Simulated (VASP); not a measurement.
# I (Fm-3m) in VASP: further runs

I is run at these levels: PBE; tasks: single point, relaxation of cell and atoms.

Everything below comes from runs of VASP 6.6.1. Logs are shortened: lines on timing, memory, paths and dates and some standing lists are left out, and cuts for length are marked.

## (1) The cell of the first run

The structure is cubic, space group Fm-3m (No. 225). The conventional cell has a = 5.253 Å, b = 5.253 Å, c = 5.253 Å, α = 90.00°, β = 90.00°, γ = 90.00°. Within 4.9 Å of I (site symmetry m-3m) lie 12 I at 3.71 Å.

## (2) Single point, PBE (volume scaled by 1.03)

File INCAR:

```
SYSTEM = I
ALGO = Normal
EDIFF = 1E-6
ENCUT = 520
GGA = PE
ISIF = 2
ISMEAR = -1
LASPH = .True.
LCHARG = .True.
LELF = .True.
LREAL = .False.
LVHAR = .True.
LWAVE = .False.
NBANDS = 10
NELM = 60
PREC = Accurate
SIGMA = 0.08
```

File KPOINTS:

```
k-points
0
Gamma
  14 14 14
  0 0 0
```

File POSCAR:

```
I
1.0
    0.0000000000      2.6263417688      2.6263417688
    2.6263417688      0.0000000000      2.6263417688
    2.6263417688      2.6263417688      0.0000000000
I
1
Direct
    0.0000000000      0.0000000000      0.0000000000
```

Potentials or basis: VASP PAW PBE potentials, release 64 (I).

On the command line:

```console
> cat potpaw_PBE.64/I/POTCAR > POTCAR
> mpirun -np 1 vasp_std > vasp.out
```

OUTCAR:

```text
SYSTEM = I
   EDIFF = 1E-6
   ENCUT = 520
   GGA = PE
   ISIF = 2
   ISMEAR = -1
   LASPH = .True.
   LREAL = .False.
   NELM = 60
   PREC = Accurate

 ion  position               nearest neighbor table
   1  0.000  0.000  0.000-

  LATTYP: Found a face centered cubic cell.
 ALAT       =     5.2526835376

  Lattice vectors:

 A1 = (   0.0000000000,   2.6263417688,   2.6263417688)
 A2 = (   2.6263417688,   0.0000000000,   2.6263417688)
 A3 = (   2.6263417688,   2.6263417688,   0.0000000000)

Analysis of symmetry for initial positions (statically):
=====================================================================
 Subroutine PRICEL returns:
 Original cell was already a primitive cell.

 Routine SETGRP: Setting up the symmetry group for a
 face centered cubic supercell.

 Subroutine GETGRP returns: Found 48 space group operations
 (whereof 48 operations were pure point group operations)
 out of a pool of 48 trial point group operations.

The static configuration has the point symmetry O_h .

Analysis of symmetry for dynamics (positions and initial velocities):
=====================================================================
 Subroutine PRICEL returns:
 Original cell was already a primitive cell.

 Routine SETGRP: Setting up the symmetry group for a
 face centered cubic supercell.

 Subroutine GETGRP returns: Found 48 space group operations
 (whereof 48 operations were pure point group operations)
 out of a pool of 48 trial point group operations.

The dynamic configuration has the point symmetry O_h .

 Subroutine INISYM returns: Found 48 space group operations
 (whereof 48 operations are pure point group operations),
 and found     1 'primitive' translations

----------------------------------------------------------------------------------------

                                     Primitive cell

  volume of cell :      36.2313

  direct lattice vectors                    reciprocal lattice vectors
     0.000000000  2.626341769  2.626341769    -0.190378878  0.190378878  0.190378878
     2.626341769  0.000000000  2.626341769     0.190378878 -0.190378878  0.190378878
     2.626341769  2.626341769  0.000000000     0.190378878  0.190378878 -0.190378878

  length of vectors
     3.714208149  3.714208149  3.714208149     0.329745890  0.329745890  0.329745890

  position of ions in fractional coordinates (direct lattice)
     0.000000000  0.000000000  0.000000000

  ion indices of the primitive-cell ions
   primitive index   ion index
                 1           1

----------------------------------------------------------------------------------------

 KPOINTS: k-points

Automatic generation of k-mesh.
 Grid dimensions read from file:
 generate k-points for:   14   14   14

 Generating k-lattice:

  Cartesian coordinates                     Fractional coordinates (reciprocal lattice)
    -0.013598491  0.013598491  0.013598491     0.071428571  0.000000000  0.000000000
     0.013598491 -0.013598491  0.013598491     0.000000000  0.071428571  0.000000000
     0.013598491  0.013598491 -0.013598491     0.000000000  0.000000000  0.071428571

  Length of vectors
     0.023553278  0.023553278  0.023553278

  Shift w.r.t. Gamma in fractional coordinates (k-lattice)
     0.000000000  0.000000000  0.000000000

 Subroutine IBZKPT returns following result:
 ===========================================

 Found    104 irreducible k-points:

 Following reciprocal coordinates:
            Coordinates               Weight
  0.000000  0.000000  0.000000      1.000000
  0.071429  0.000000  0.000000      8.000000
  0.142857  0.000000  0.000000      8.000000
  0.214286  0.000000  0.000000      8.000000
  0.285714  0.000000  0.000000      8.000000
  0.357143  0.000000  0.000000      8.000000
[... 16 lines left out ...]
  0.214286  0.142857  0.000000     24.000000
  0.285714  0.142857  0.000000     24.000000
 [... further k-points ...]
   k-points           NKPTS =    104   k-points in BZ     NKDIM =    104   number of bands    NBANDS=     10
   number of dos      NEDOS =    301   number of ions     NIONS =      1
   total plane-waves  NPLWV =  21952
   dimension x,y,z NGX =    28 NGY =   28 NGZ =   28
   dimension x,y,z NGXF=    56 NGYF=   56 NGZF=   56
   ions per type =               1
   NGX,Y,Z   is equivalent  to a cutoff of  12.53, 12.53, 12.53 a.u.
   NGXF,Y,Z  is equivalent  to a cutoff of  25.07, 25.07, 25.07 a.u.
 SYSTEM =  I
   PREC   = accura    normal or accurate (medium, high low for compatibility)
   ISTART =      0    job   : 0-new  1-cont  2-samecut
   ICHARG =      2    charge: 1-file 2-atom 10-const
   ISPIN  =      1    spin polarized calculation?
   LNONCOLLINEAR =      F non collinear calculations
   LSORBIT =      F    spin-orbit coupling
   LASPH  =      T    aspherical Exc in radial PAW
   ENCUT  =  520.0 eV  38.22 Ry    6.18 a.u.   6.91  6.91  6.91*2*pi/ulx,y,z
   NELM   =     60;   NELMIN=  2; NELMDL= -5     # of ELM steps
   EDIFF  = 0.1E-05   stopping-criterion for ELM
   LREAL  =      F    real-space projection
   EDIFFG = 0.1E-04   stopping-criterion for IOM
   NSW    =      0    number of steps for IOM
   IBRION =     -1    ionic relax: 0-MD 1-quasi-New 2-CG
   NFREE  =      0    steps in history (QN), initial steepest desc. (CG)
   ISIF   =      2    stress and relaxation
   ISYM   =      2    0-nonsym 1-usesym 2-fastsym
   POTIM  = 0.5000    time-step for ionic-motion
   TEBEG  =    0.0;   TEEND  =   0.0 temperature during run
   PSTRESS=    0.0 pullay stress
   NELECT =       7.0000    total number of electrons
   NUPDOWN=      -1.0000    fix difference up-down
   EMIN   =  10.00;   EMAX   =-10.00  energy-range for DOS
   EFERMI =   0.00;   METHOD = LEGACY
   ISMEAR =    -1;   SIGMA  =   0.08  broadening in eV -4-tet -1-fermi 0-gaus
   EFERMI_NEDOS =   21; number of points for ismear=-14 and -15
   IALGO  =     38    algorithm
   IMIX   =      4    mixing-type and parameters
     AMIX     =   0.40;   BMIX     =  1.00
     AMIX_MAG =   1.60;   BMIX_MAG =  1.00
  volume/ion in A,a.u.               =      36.23       244.50
  Fermi-wavevector in a.u.,A,eV,Ry     =   0.946411  1.788457 12.186644  0.895693
  Thomas-Fermi vector in A             =   2.074406
   LORBIT       =      0    0 simple, 1 ext, 2 COOP (PROOUT), +10 PAW based schemes
   GGA     = PE    functional components
   LHFCALC =     F    Hartree Fock is set to
   AEXX    =    0.0000 exact exchange contribution
   IVDW    =     0    specifies the selected vdW correction
   LEPSILON=     F    determine dielectric tensor
   LRPA    =     F    only Hartree local field effects (RPA)
 non-spin polarized calculation
  energy-cutoff  :      520.00
  volume of cell :       36.23
 maximum number of plane-waves:       990
   NGX = 13   NGY = 13   NGZ = 13

 number of electron       7.0000000 magnetization

 Free energy of the ion-electron system (eV)
  ---------------------------------------------------
  ext. energy  EPLUGINS =         0.00000000
  ---------------------------------------------------
  free energy    TOTEN  =        -1.05260167 eV

  energy without entropy =       -1.01663929  energy(sigma->0) =       -1.03462048

 E-fermi :   4.0567     XC(G=0):  -8.9595

 val. band max:        4.0544256369   @ k =   0.2143   0.2143   0.0000
 cond. band min:       4.0908705131   @ k =  -0.2857   0.0714   0.0000
 fundamental gap:      0.0364448762
 Fermi energy:         4.0566763725

 k-point     1 :       0.0000    0.0000    0.0000
  band No.  band energies     occupation
      1      -9.1481      2.00000
      2       4.9842      0.00002
      3       4.9842      0.00002
      4       4.9842      0.00002
      5      11.0499      0.00000
      6      13.7144      0.00000
      7      13.7144      0.00000
      8      13.7144      0.00000
      9      15.9017      0.00000
     10      17.3392      0.00000

 k-point     2 :       0.0714    0.0000    0.0000
  band No.  band energies     occupation
      1      -9.0971      2.00000
      2       4.5901      0.00254
      3       4.9448      0.00003
      4       4.9448      0.00003
      5      11.3581      0.00000
      6      13.4125      0.00000
      7      13.8204      0.00000
      8      13.8204      0.00000
      9      16.5245      0.00000
     10      16.8986      0.00000

 k-point     3 :       0.1429    0.0000    0.0000
  band No.  band energies     occupation
      1      -8.9487      2.00000
      2       3.6544      1.98698
      3       4.8384      0.00011
      4       4.8384      0.00011
      5      11.7194      0.00000
      6      13.3843      0.00000
      7      14.0510      0.00000
      8      14.0510      0.00000
      9      16.3117      0.00000
     10      16.3117      0.00000

 k-point     4 :       0.2143    0.0000    0.0000
  band No.  band energies     occupation
      1      -8.7178      2.00000
      2       2.5396      2.00000
      3       4.6941      0.00069
      4       4.6941      0.00069
      5      11.4748      0.00000
      6      14.0986      0.00000
      7      14.0986      0.00000
      8      14.3004      0.00000
      9      16.2489      0.00000
     10      16.2489      0.00000
[... 222 lines left out ...]
 k-point    22 :       0.1429    0.1429    0.0000
  band No.  band energies     occupation
      1      -8.8819      2.00000
      2       3.7805      1.93862
      3       4.4984      0.00796
      4       4.4984      0.00796
      5      12.1750      0.00000
      6      12.3039      0.00000
      7      14.6711      0.00000
      8      14.6711      0.00000
      9      14.8288      0.00000
     10      17.6734      0.00000

 k-point    23 :       0.2143    0.1429    0.0000
  band No.  band energies     occupation
      1      -8.7103      2.00000
      2       3.0468      1.99999
      3       4.2932      0.09891
      4       4.3472      0.05156
      5      11.8266      0.00000
      6      12.4796      0.00000
      7      14.1942      0.00000
      8      15.0446      0.00000
      9      15.6661      0.00000
     10      17.6763      0.00000

 k-point    24 :       0.2857    0.1429    0.0000
  band No.  band energies     occupation
      1      -8.4684      2.00000
      2       2.1116      2.00000
      3       4.1194      0.62672
      4       4.1544      0.45552
      5      11.5608      0.00000
      6      12.7022      0.00000
      7      13.8589      0.00000
      8      15.0601      0.00000
      9      16.9352      0.00000
     10      17.9901      0.00000

 [... further k-points ...]
[... 5 lines left out ...]
  --------------------------------------------------------------------------------------
  -------------------------------------------------------------------------------------
  Total       -0.1470945     -0.1470945     -0.1470945      0.0000000      0.0000000      0.0000000
  in kB       -6.5046399     -6.5046399     -6.5046399      0.0000000      0.0000000      0.0000000
  external PRESSURE =      -6.5046399 kB  Pullay stress =       0.0000000 kB

 VOLUME and BASIS-vectors are now :
 -----------------------------------------------------------------------------
  energy-cutoff  :      520.00
  volume of cell :       36.23
      direct lattice vectors                 reciprocal lattice vectors
     0.000000000  2.626341769  2.626341769    -0.190378878  0.190378878  0.190378878
     2.626341769  0.000000000  2.626341769     0.190378878 -0.190378878  0.190378878
     2.626341769  2.626341769  0.000000000     0.190378878  0.190378878 -0.190378878

 POSITION                                       TOTAL-FORCE (eV/Angst)
 -----------------------------------------------------------------------------------
      0.00000      0.00000      0.00000         0.000000      0.000000     -0.000000
 -----------------------------------------------------------------------------------
    total drift:                                0.000000      0.000000      0.000000

  FREE ENERGIE OF THE ION-ELECTRON SYSTEM (eV)
  ---------------------------------------------------
  free  energy   TOTEN  =        -1.0526016743 eV

  energy  without entropy=       -1.0166392907  energy(sigma->0) =       -1.03462048
```

It took 28 s on 1 thread of Intel Xeon Platinum 8375C at 2.90GHz (Ice Lake), shared host; peak memory 0.17 GiB.

Results:

* Free energy: -1.0526 eV
* Pressure: -0.7 GPa

Levels at points of the mesh, in eV from the Fermi level:
| k point | band 1 | band 2 | band 3 | band 4 | band 5 | band 6 | band 7 | band 8 |
| --- | --- | --- | --- | --- | --- | --- | --- | --- |
| (0.00, 0.00, 0.00) | -13.20 | 0.93 | 0.93 | 0.93 | 6.99 | 9.66 | 9.66 | 9.66 |
| (0.50, 0.00, 0.00) | -11.89 | -4.30 | 0.25 | 0.25 | 6.54 | 9.13 | 9.13 | 11.10 |
| (0.50, 0.50, 0.00) | -11.43 | -3.86 | -1.08 | -1.08 | 4.91 | 5.70 | 16.11 | 16.49 |

Caveat: the cell differs from its parent crystal (volume scaled by 1.03); spin-orbit coupling is left out, which moves the levels of the heavy elements; an odd number of electrons without spin polarisation forces a metal; a magnetic or distorted state may lie lower.

## (3) Single point, PBE (volume scaled by 1.06)

File INCAR:

```
  PREC = Accurate
  ENCUT = 520
  EDIFF = 1E-6
  ISMEAR = -1
  SIGMA = 0.08
  LREAL = False
  LASPH = True
  NELM = 100
  ALGO = Normal
  ISIF = 2
  LWAVE = False
  LCHARG = False
  GGA = PE
  NBANDS = 10
```

File KPOINTS:

```
Automatic mesh
0
Gamma
  14 14 14
```

File POSCAR:

```
I
1.0
    0.0000000000      2.6515966044      2.6515966044
    2.6515966044      0.0000000000      2.6515966044
    2.6515966044      2.6515966044      0.0000000000
I
1
Direct
    0.0000000000      0.0000000000      0.0000000000
```

Potentials or basis: VASP PAW PBE potentials, release 64 (I).

On the command line:

```console
> cat potpaw_PBE.64/I/POTCAR > POTCAR
> mpirun -np 1 vasp_std > vasp.out
```

It took 19 s on 1 thread of Intel Xeon Platinum 8375C at 2.90GHz (Ice Lake), shared host; peak memory 0.18 GiB.

The run converged. Its results:

| Quantity | Value |
| --- | --- |
| Free energy | -1.0468 eV |
| Pressure | -1.2 GPa |

Levels at points of the mesh, in eV from the Fermi level:
```tsv
k point	band 1	band 2	band 3	band 4	band 5	band 6	band 7	band 8	band 9
(0.00, 0.00, 0.00)	-13.04	0.88	0.88	0.88	6.85	9.66	9.66	9.66	11.89
(0.50, 0.00, 0.00)	-11.81	-4.11	0.23	0.23	6.55	9.15	9.15	11.13	14.88
(0.50, 0.50, 0.00)	-11.38	-3.69	-1.03	-1.03	5.01	5.80	15.83	16.32	16.59
```

Caveat: the cell differs from its parent crystal (volume scaled by 1.06); spin-orbit coupling is left out, which moves the levels of the heavy elements; an odd number of electrons without spin polarisation forces a metal; a magnetic or distorted state may lie lower.

## (4) Relaxation of cell and atoms, PBE

This run uses another cell than the first one, of 14.76 Å³/atom, 0.407 times its volume.

File INCAR:

```
SYSTEM = I
PREC = Accurate
ENCUT = 600
EDIFF = 1E-6
ISMEAR = -1
SIGMA = 0.08
LREAL = .FALSE.
LASPH = .TRUE.
NELM = 60
ALGO = Normal
ISIF = 3
LWAVE = .FALSE.
LCHARG = .FALSE.
GGA = PE
IBRION = 2
NSW = 100
EDIFFG = -0.005
```

File KPOINTS:

```
Automatic mesh
0
G
  14 14 14
  0 0 0
```

File POSCAR:

```
I
1.0
    0.0000000000      1.9469082034      1.9469082034
    1.9469082034      0.0000000000      1.9469082034
    1.9469082034      1.9469082034      0.0000000000
I
1
Direct
    0.0000000000      0.0000000000      0.0000000000
```

On the command line:

```console
> cat potpaw_PBE.64/I/POTCAR > POTCAR
> mpirun -np 1 vasp_std > vasp.out
```

Run time: 58 s. Hardware: 1 thread of Intel Xeon Platinum 8375C at 2.90GHz (Ice Lake), shared host; peak memory 0.15 GiB.

Results (log left out):

| Property | Result |
| --- | --- |
| Free energy | -1.0525 eV |
| Relaxed volume | 35.10 Å³/atom |
| Relaxed cell | a = 3.675 Å, b = 3.675 Å, c = 3.675 Å, α = 60.00°, β = 60.00°, γ = 60.00° |
| Space group after relaxing (to 0.05 Å) | Fm-3m (No. 225) |
| Energy gained by relaxing | 4983.7 meV/atom |
| Ionic steps | 11 |
| Pressure after relaxing | 0.0 GPa |

Step by step:
```tsv
step	energy change (eV)	largest force (eV/Å)	pressure (GPa)	volume (Å³)
1	0.0000	0.0000	181.52	14.76
2	-4.3464	0.0000	-1.11	87.04
3	-4.3756	0.0000	-1.26	83.03
4	-4.4084	0.0000	-1.38	78.99
5	-4.9667	0.0000	-1.55	38.33
6	-4.5132	0.0000	20.76	24.70
7	-4.9791	0.0000	-0.89	36.73
8	-4.9836	0.0000	0.11	34.95
9	-4.9835	0.0000	-0.24	35.48
10	-4.9837	0.0000	-0.05	35.24
11	-4.9837	0.0000	0.02	35.10
```

Final structure:
```
I
1.0
     0.00000    2.59871    2.59871
     2.59871    0.00000    2.59871
     2.59871    2.59871    0.00000
I
1
Direct
  0.00000 0.00000 0.00000
```

Levels at points of the mesh, in eV from the Fermi level:
```
           k point  band 2  band 3  band 4  band 5  band 6  band 7
(0.00, 0.00, 0.00)    0.99    0.99    0.99    7.17    9.65    9.65
(0.50, 0.00, 0.00)   -4.52    0.27    0.27    6.54    9.10    9.10
(0.50, 0.50, 0.00)   -4.06   -1.14   -1.14    4.80    5.59   16.44
```

Caveat: the volume moved by over 15 % at a fixed basis, so the end points are rough; spin-orbit coupling is left out, which moves the levels of the heavy elements; an odd number of electrons without spin polarisation forces a metal; a magnetic or distorted state may lie lower.

## (5) The runs side by side

| task | cell | cutoff (eV) | gap on the mesh (eV) | pressure (GPa) |
| --- | --- | --- | --- | --- |
| single point | a = 3.714 Å, angles 60.0°, 1 atom | 520 | none | -0.7 |
| single point | a = 3.750 Å, angles 60.0°, 1 atom | 520 | none | -1.2 |
| relaxation of cell and atoms | relaxed from a = 2.753 Å, angles 60.0°, 1 atom | 600 | none | 0.0 |

Alike in all rows: level PBE; potentials or basis VASP PAW PBE potentials, release 64 (I); no spin polarisation; k mesh 14 × 14 × 14; smearing fermi-dirac 0.08 eV.

Caveats: spin-orbit coupling is left out, which moves the levels of the heavy elements; an odd number of electrons without spin polarisation forces a metal; a magnetic or distorted state may lie lower; the volume moved by over 15 % at a fixed basis, so the end points are rough (some runs).

Absolute energies hang on the potentials; compare differences alone.
